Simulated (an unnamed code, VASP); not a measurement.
**SnO2: VASP beside the unnamed code**

```
Sn O
1.0
     3.19180    0.00000    0.00000
    -1.59590    2.76418    0.00000
     0.00000    0.00000    4.74945
Sn O
1 2
Direct
  0.00000 0.00000 0.00000
  0.33333 0.66667 0.20837
  0.66667 0.33333 0.79163
```

Alike in both runs: functional r2SCAN; k mesh 12 × 12 × 6; occupations gaussian, width 0.02 eV; no spin polarisation.

The unnamed code relaxed the structure, and its values are those at the end. VASP's run is a single point on that final structure, the one shown.

```csv
,VASP,unnamed code
version,VASP 6.6.1,unnamed code
potentials or method,"VASP PAW PBE potentials, release 64 (Sn_d, O)","scalar-relativistic, plane waves, PAW"
plane-wave cutoff (eV),520,500
valence electrons in the cell,26,26
```

|  | VASP | unnamed code | unnamed code less VASP |
| --- | --- | --- | --- |
| gap on the k mesh at the Fermi level (eV) | 2.76 | 2.76 | +0.003 |
| least direct gap on the mesh (eV) | 2.91 | 2.91 | -0.001 |
| pressure (GPa) | 1.1 | 0.0 | -1.08 |
| rms of the force components (eV/Å) | 0.042 | 0.001 | -0.0411 |

VASP's potentials were made for PBE, not for r2SCAN. The functional is the same, so the differences come from potentials, cutoffs and numerics.

Run times:

|  | VASP | unnamed code |
| --- | --- | --- |
| wall time | not given | 22 s |
| run on | 1 core | 1 thread |
| processor | AMD EPYC 9R45 (Zen 5) | Intel Xeon 6975P-C (Granite Rapids) |
| launch command | `mpirun -np 1 vasp_std > vasp.out` | `dft run input.yaml --threads 1 --pin off --max-ram 2560MiB --backend cpu --events-out ev --progress --plain --runs-dir out` |

Each time is that of a single run on a host shared with other jobs, which can slow it. The unnamed code's time covers its whole relaxation, of 5 steps. The unnamed code was a development build. These times show the scale of the cost.
